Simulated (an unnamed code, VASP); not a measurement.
Li6GeBr2: VASP beside the unnamed code

```
Li Ge Br
1.0
     4.61941    0.00000    0.00000
     0.00000    4.61941    0.00000
     0.00000    0.00000    7.95765
Li Ge Br
6 1 2
Direct
  0.50000 0.50000 0.50000
  0.00000 0.50000 0.20424
  0.50000 0.00000 0.20424
  0.00000 0.50000 0.79576
  0.50000 0.00000 0.79576
  0.00000 0.00000 0.50000
  0.50000 0.50000 0.00000
  0.00000 0.00000 0.18557
  0.00000 0.00000 0.81443
```

Alike in both runs: task relaxation of cell and atoms; functional PBE; k mesh 4 × 4 × 2; occupations gaussian, width 0.1 eV; no spin polarisation.

```csv
,VASP,unnamed code
version,VASP 6.6.1,unnamed code
potentials or method,"VASP PAW PBE potentials, release 64 (Li_sv, Ge_d, Br), cutoff 600 eV","scalar-relativistic, plane waves, PAW"
valence electrons in the cell,46,46
```

|  | VASP | unnamed code | unnamed code less VASP |
| --- | --- | --- | --- |
| gap on the k mesh at the Fermi level, each at its own relaxed structure (eV) | none | none | - |
| relaxed volume (Å³/atom) | 22.81 | 23.48 | +0.679 |
| relaxed cell length with the largest relative difference (Å) | 10.553 | 11.363 | +0.8100 |

A gap of «none» marks a metal or a gap that the smearing closes. One of these differences is far larger than is usual between the two programs; its cause wasn't traced.

The k mesh is coarse, so the values compare programs but aren't converged. Noted on VASP's run: the cutoff is short for stress, so the pressure is rough; the volume moved by over 15 %.

Time and hardware:

- unnamed code: 111 s of wall time on 1 thread of an Intel Xeon Platinum 8259CL (Skylake/Cascade Lake), started by `dft run input.yaml --threads 1 --pin off --max-ram 2048MiB --backend cpu --events-out ev --progress --plain --runs-dir out`.

Each run was timed once on a host shared with other jobs, which can slow it. The unnamed code's time covers its whole relaxation, of 18 steps. The unnamed code was a development build. These times show the scale of the cost.
